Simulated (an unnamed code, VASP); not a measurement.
## One calculation of LiSi16, two programs

File INCAR:

```
PREC = Accurate ; ENCUT = 520
EDIFF = 1E-6 ; ISMEAR = -1
SIGMA = 0.05 ; LREAL = Auto
LASPH = T ; NELM = 150
ALGO = Normal ; ISIF = 2
LWAVE = F ; LCHARG = F
ISPIN = 2 ; MAGMOM = 0 0 0 0 0 0 0 0 0 0 0 0 0 0 0 0 1
LORBIT = 11 ; GGA = PE
IBRION = 2 ; NSW = 45
EDIFFG = -0.08 ; KPAR = 2
```

Contents of KPOINTS:

```
regular mesh
0
Gamma
  2 2 2
```

File POSCAR:

```
LiSi16
1.0
    0.0000000000      5.4300000000      5.4300000000
    5.4300000000      0.0000000000      5.4300000000
    5.4300000000      5.4300000000      0.0000000000
Si Li
16 1
Direct
    0.0000000000      0.0000000000      0.0000000000
    0.1250000000      0.1250000000      0.1250000000
    0.0000000000      0.0000000000      0.5000000000
    0.1250000000      0.1250000000      0.6250000000
    0.0000000000      0.5000000000      0.0000000000
    0.1250000000      0.6250000000      0.1250000000
    0.0000000000      0.5000000000      0.5000000000
    0.1250000000      0.6250000000      0.6250000000
    0.5000000000      0.0000000000      0.0000000000
    0.6250000000      0.1250000000      0.1250000000
    0.5000000000      0.0000000000      0.5000000000
    0.6250000000      0.1250000000      0.6250000000
    0.5000000000      0.5000000000      0.0000000000
    0.6250000000      0.6250000000      0.1250000000
    0.5000000000      0.5000000000      0.5000000000
    0.6250000000      0.6250000000      0.6250000000
    0.8079354000      0.8022211000      0.3215978000
```

Input for the unnamed code:

```yaml
accuracy: low
crystal:
  lattice:
    - [0.0, 5.43, 5.43]
    - [5.43, 0.0, 5.43]
    - [5.43, 5.43, 0.0]
  atoms:
    - { symbol: Si, position: [0.0, 0.0, 0.0] }
    - { symbol: Si, position: [0.125, 0.125, 0.125] }
    - { symbol: Si, position: [0.0, 0.0, 0.5] }
    - { symbol: Si, position: [0.125, 0.125, 0.625] }
    - { symbol: Si, position: [0.0, 0.5, 0.0] }
    - { symbol: Si, position: [0.125, 0.625, 0.125] }
    - { symbol: Si, position: [0.0, 0.5, 0.5] }
    - { symbol: Si, position: [0.125, 0.625, 0.625] }
    - { symbol: Si, position: [0.5, 0.0, 0.0] }
    - { symbol: Si, position: [0.625, 0.125, 0.125] }
    - { symbol: Si, position: [0.5, 0.0, 0.5] }
    - { symbol: Si, position: [0.625, 0.125, 0.625] }
    - { symbol: Si, position: [0.5, 0.5, 0.0] }
    - { symbol: Si, position: [0.625, 0.625, 0.125] }
    - { symbol: Si, position: [0.5, 0.5, 0.5] }
    - { symbol: Si, position: [0.625, 0.625, 0.625] }
    - { symbol: Li, position: [0.8079354, 0.8022211, 0.3215978], spin: 1.0 }
magnetization:
  spin_polarized: true
basis:
  ecutwfc: 420.0
kpoints:
  mp_grid: { grid: [2, 2, 2] }
hamiltonian:
  xc: pbe
  pseudopotentials: { kind: paw, paw: { folder: soft_1 } }
scf:
  occupations: { method: fermi_dirac, width: 0.05 }
  lower_state_search: "off"
relax:
  f_tol: 0.08
  max_steps: 25
  adjacent_minimum: "off"
```

Alike in both runs: task relaxation of the atoms; functional PBE; k mesh 2 × 2 × 2; occupations fermi-dirac, width 0.05 eV; collinear spin.

```csv
,VASP,unnamed code
version,VASP 6.6.1,unnamed code
potentials or method,"VASP PAW PBE potentials, release 64 (Si, Li_sv)","scalar-relativistic, plane waves, PAW"
plane-wave cutoff (eV),520,420
valence electrons in the cell,67,67
```

|  | VASP | unnamed code | unnamed code less VASP |
| --- | --- | --- | --- |
| net moment per atom (μB) | 0.00 | 0.00 | 0.000 |

The unnamed code's warnings: seeded moment not kept.

The k mesh is coarse, so the values compare programs but aren't converged. Noted on VASP's run: the cutoff is under 1.25 times that of the potentials, so the pressure is a little rough.

Cost of the runs:

|  | unnamed code | VASP |
| --- | --- | --- |
| wall time | 126 s | not given |
| run on | 1 thread | 4 cores (one MPI rank each) |
| processor | Arm Neoverse V2 | Intel Xeon 6975P-C (Granite Rapids) |
| launch command | `dft run input.yaml --threads 1 --pin off --max-ram 3072MiB --backend cpu --events-out ev --progress --plain --runs-dir out` | `mpirun -np 4 vasp_std > vasp.out` |

Each time is that of a single run on a shared host, so it is rough. The unnamed code's time covers its whole relaxation, of 9 steps. The unnamed code was a development build.
